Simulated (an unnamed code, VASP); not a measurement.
**Two plane-wave programs on As**

Contents of INCAR:

```
SYSTEM = As
PREC     = Accurate       ! precision mode
ENCUT    = 520            ! plane-wave cutoff, eV
EDIFF    = 1E-6           ! SCF threshold, eV
ISMEAR   = -1             ! smearing method
SIGMA    = 0.1            ! smearing width, eV
LREAL    = .FALSE.        ! projectors in reciprocal space
LASPH    = .TRUE.         ! aspherical terms in the spheres
NELM     = 100            ! most SCF steps
ALGO     = Normal         ! electronic algorithm
ISIF     = 2              ! what is computed and relaxed
LWAVE    = .FALSE.        ! write WAVECAR
LCHARG   = .FALSE.        ! write CHGCAR
GGA      = CA             ! functional
NBANDS   = 14             ! bands
```

File KPOINTS:

```
Automatic mesh
0
G
  9 9 13
  0 0 0
```

Contents of POSCAR:

```
As
1.0
    4.8143393787      0.0000000000      0.0000000000
   -2.4071696893      4.1693402044      0.0000000000
    0.0000000000      0.0000000000      2.8018321254
As
3
Direct
    1.0000000000      1.0000000000      0.0000000000
    0.3333333333      0.6666666667      0.5000000000
    0.6666666667      0.3333333333      0.5000000000
```

Input for the unnamed code:

```yaml
crystal:
  lattice:
    - [4.8143393787, 0.0, 0.0]
    - [-2.4071696893, 4.1693402044, 0.0]
    - [0.0, 0.0, 2.8018321254]
  atoms:
    - { symbol: As, position: [1.0, 1.0, 0.0] }
    - { symbol: As, position: [0.3333333333, 0.6666666667, 0.5] }
    - { symbol: As, position: [0.6666666667, 0.3333333333, 0.5] }
hamiltonian:
  xc: lda
  pseudopotentials:
    kind: paw
    paw:
      As: "pseudopotentials/As.paw"
basis:
  ecutwfc: 420
  fft_grid_basis: typed
kpoints:
  mp_grid: { grid: [9, 9, 13], shift: [0, 0, 0] }
magnetization:
  spin_polarized: false
scf:
  occupations: { method: fermi_dirac, width: 0.1 }
  lower_state_search: "off"
output:
  stress: true
```

Alike in both runs: task single point; functional LDA; k mesh 9 × 9 × 13; occupations fermi-dirac, width 0.1 eV; no spin polarisation.

|  | VASP | unnamed code |
| --- | --- | --- |
| version | VASP 6.6.1 | unnamed code |
| potentials or method | VASP PAW LDA potentials, release 64 (As), cutoff 520 eV | plane waves (420 eV) with PAW, scalar-relativistic |
| valence electrons in the cell | 15 | 45 |

|  | VASP | unnamed code | unnamed code less VASP |
| --- | --- | --- | --- |
| pressure (GPa) | -2.9 | -3.1 | -0.22 |
| traceless stress, the component that is largest in VASP (GPa) | 1.46 | 1.40 | -0.064 |

LDA's correlation is that of Perdew and Zunger in VASP and of Perdew and Wang (1992) in the unnamed code. VASP's potentials hold 15 valence electrons a cell and the unnamed code's 45, so a difference there can come from the potentials and not from the codes.

How long it took:

- unnamed code: 2.7 s of wall time on 2 threads of an Intel Xeon Platinum 8488C (Sapphire Rapids).

Each run was timed once on a shared host, so it is rough. A time includes anything else that the run computed. The unnamed code was a development build.
